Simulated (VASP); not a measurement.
**P: single point with LDA**

Crystal: P.

```
P
1.0
     2.67462    0.00000    0.00000
    -1.33731    2.31629    0.00000
     0.00000    0.00000    4.46710
P
2
Direct
  0.33333 0.66667 0.25000
  0.66667 0.33333 0.75000
```

This isn't the form of P at room conditions, which is orthorhombic.

| Item | Value |
| --- | --- |
| Program | VASP 6.6.1 |
| Task | single point |
| Functional | LDA |
| Potentials or basis | VASP PAW LDA potentials, release 64 (P) |
| Cutoff | 520 eV |
| k mesh | 18 × 18 × 10 |
| Occupations | fermi-dirac, width 0.02 eV |
| Spin | no spin polarisation |
| Dipole correction | no |
| Further INCAR settings | ALGO = Normal; EDIFF = 1e-07; NBANDS = 12 |

* Pressure: 0.0 GPa
* Band gap on the k mesh: zero (bands 5 and 6 overlap by 11.20 eV)

Levels at points of the mesh, in eV from the Fermi level:
```tsv
k point	band 3	band 4	band 5	band 6	band 7	band 8
(0.00, 0.00, 0.00)	-8.46	5.25	5.25	6.84	7.03	7.03
(0.50, 0.00, 0.00)	-4.89	-4.13	-3.29	-1.02	0.99	4.78
(0.00, 0.00, 0.50)	-1.26	-1.26	6.23	6.23	6.23	6.23
(0.50, 0.00, 0.50)	-7.63	-7.63	2.43	2.43	2.62	2.62
```

Wall time 26 s on 1 thread of Intel(R) Xeon(R) Processor (Emerald Rapids), on a shared host, peak memory 0.16 GiB.
